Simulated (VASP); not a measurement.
Set up this calculation in VASP 6.6.1, as the native input.

| Quantity | Value |
| --- | --- |
| Task | single point |
| Functional | PBE |
| Potentials or basis | VASP PAW PBE potentials, release 64 (Cs_sv, Br) |
| Cutoff | 500 eV |
| k mesh | 4 × 4 × 4 |
| Occupations | fermi-dirac, width 0.001 eV |
| Spin | no spin polarisation |
| Dipole correction | no |
| Further INCAR settings | ALGO = Normal; EDIFF = 1e-06; NBANDS = 15 |

The structure of CsBr lies in POSCAR:

```
CsBr
1.0
    0.0000000000      4.0917654322      4.0917654322
    4.0917654322      0.0000000000      4.0917654322
    4.0917654322      4.0917654322      0.0000000000
Cs Br
1 1
Direct
    0.0000000000      0.0000000000      0.0000000000
    0.2500000000      0.2500000000      0.2500000000
```

These files were run (other wordings do the same):

INCAR

```
SYSTEM = CsBr
PREC = Accurate
ENCUT = 500
EDIFF = 1E-6
ISMEAR = -1
SIGMA = 0.001
LREAL = .False.
LASPH = .True.
NELM = 120
ALGO = Normal
ISIF = 2
LWAVE = .False.
LCHARG = .False.
GGA = PE
NBANDS = 15
GGA_COMPAT = .False.
```

KPOINTS

```
regular mesh
0
Gamma
  4 4 4
  0 0 0
```

Potentials or basis: VASP PAW PBE potentials, release 64 (Cs_sv, Br).

Command:

```bash
$ cat potpaw_PBE.64/Cs_sv/POTCAR potpaw_PBE.64/Br/POTCAR > POTCAR
$ mpirun -np 1 vasp_std > vasp.out
```

Results of the run:

```yaml
Pressure: 0.0 GPa
Band_gap_on_the_k_mesh: 3.97 eV (least direct gap 4.15 eV)
```

Caveat: the structure was generated, so it needn't be the stable form of CsBr; spin-orbit coupling is left out, which moves the levels of the heavy elements.

It took 39 s on 1 thread of Intel Xeon 8259CL (shared host), peak memory 0.25 GiB.
